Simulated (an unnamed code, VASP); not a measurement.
**Mg2Ti3O3: VASP beside the unnamed code**

The input INCAR:

```
SYSTEM = Mg2Ti3O3
PREC = Accurate ; ENCUT = 600
EDIFF = 1E-7 ; ISMEAR = 0
SIGMA = 0.1 ; LREAL = .False.
LASPH = .True. ; NELM = 60
ALGO = Normal ; ISIF = 3
LWAVE = .False. ; LCHARG = .False.
GGA = PE ; IBRION = 2
NSW = 100 ; EDIFFG = -0.01
```

Contents of KPOINTS:

```
Automatic mesh
0
Gamma
  6 6 12
  0 0 0
```

File POSCAR:

```
Mg2Ti3O3
1.0
    6.5047913405      0.0000000000      0.0000000000
   -3.2523956703      5.6333145472      0.0000000000
    0.0000000000      0.0000000000      2.7976168962
Mg Ti O
2 3 3
Direct
    0.0000000000      0.0000000000      0.5000000000
    0.6666666667      0.3333333333      0.0000000000
    0.5902374968      0.7951187484      0.0000000000
    0.2048812516      0.7951187484      0.0000000000
    0.2048812516      0.4097625032      0.0000000000
    0.9979797849      0.4989898924      0.5000000000
    0.5010101076      0.4989898924      0.5000000000
    0.5010101076      0.0020202151      0.5000000000
```

Input for the unnamed code:

```yaml
crystal:
  lattice:
    - [6.5047913405, 0.0, 0.0]
    - [-3.2523956703, 5.6333145472, 0.0]
    - [0.0, 0.0, 2.7976168962]
  atoms:
    - { symbol: Mg, position: [0.0, 0.0, 0.5] }
    - { symbol: Mg, position: [0.6666666667, 0.3333333333, 0.0] }
    - { symbol: Ti, position: [0.5902374968, 0.7951187484, 0.0] }
    - { symbol: Ti, position: [0.2048812516, 0.7951187484, 0.0] }
    - { symbol: Ti, position: [0.2048812516, 0.4097625032, 0.0] }
    - { symbol: O, position: [0.9979797849, 0.4989898924, 0.5] }
    - { symbol: O, position: [0.5010101076, 0.4989898924, 0.5] }
    - { symbol: O, position: [0.5010101076, 0.0020202151, 0.5] }
basis:
  ecutwfc: 420
kpoints:
  mp_grid: { grid: [6, 6, 12] }
hamiltonian:
  xc: pbe
scf:
  occupations: { method: gaussian, width: 0.1 }
output:
  forces: true
  stress: true
  eigenvalues: true
relax:
  adjacent_minimum: "off"
  f_tol: 0.01
  max_steps: 80
  cell: { stress_tol: 0.05 }
```

Change from the starting cell: species swapped into the Mn3Fe3Ge2 type (P-6m2, No. 187).

Alike in both runs: task relaxation of cell and atoms; functional PBE; k mesh 6 × 6 × 12; occupations gaussian, width 0.1 eV; no spin polarisation.

|  | VASP | unnamed code |
| --- | --- | --- |
| version | VASP 6.6.1 | unnamed code |
| potentials or method | VASP PAW PBE potentials, release 64 (Mg, Ti_sv, O) | scalar-relativistic, plane waves, PAW |
| plane-wave cutoff (eV) | 600 | 420 |
| valence electrons in the cell | 58 | 74 |

```tsv
	VASP	unnamed code	unnamed code less VASP
gap on the k mesh at the Fermi level, each at its own relaxed structure (eV)	none	none	-
relaxed volume (Å³/atom)	12.82	12.85	+0.032
relaxed length of the cell vector where the two differ most in proportion (Å)	2.776	2.778	+0.0026
```

A gap of «none» marks a metal or a gap that the smearing closes. VASP's potentials hold 58 valence electrons a cell and the unnamed code's 74, so a difference there can come from the potentials and not from the codes.

How long it took:

|  | VASP | unnamed code |
| --- | --- | --- |
| wall time | not given | 81 s |
| run on | 1 core | 1 thread |
| processor | Intel Xeon 8259CL | Intel Xeon 6975P-C (Granite Rapids) |
| launch command | `mpirun -np 1 vasp_std > vasp.out` | `dft run input.yaml --threads 1 --pin off --max-ram 2560MiB --backend cpu --events-out ev --progress --plain --runs-dir out` |

Each time is that of a single run on a shared host, so it is rough. The unnamed code's time covers its whole relaxation, of 7 steps. The unnamed code was a development build.
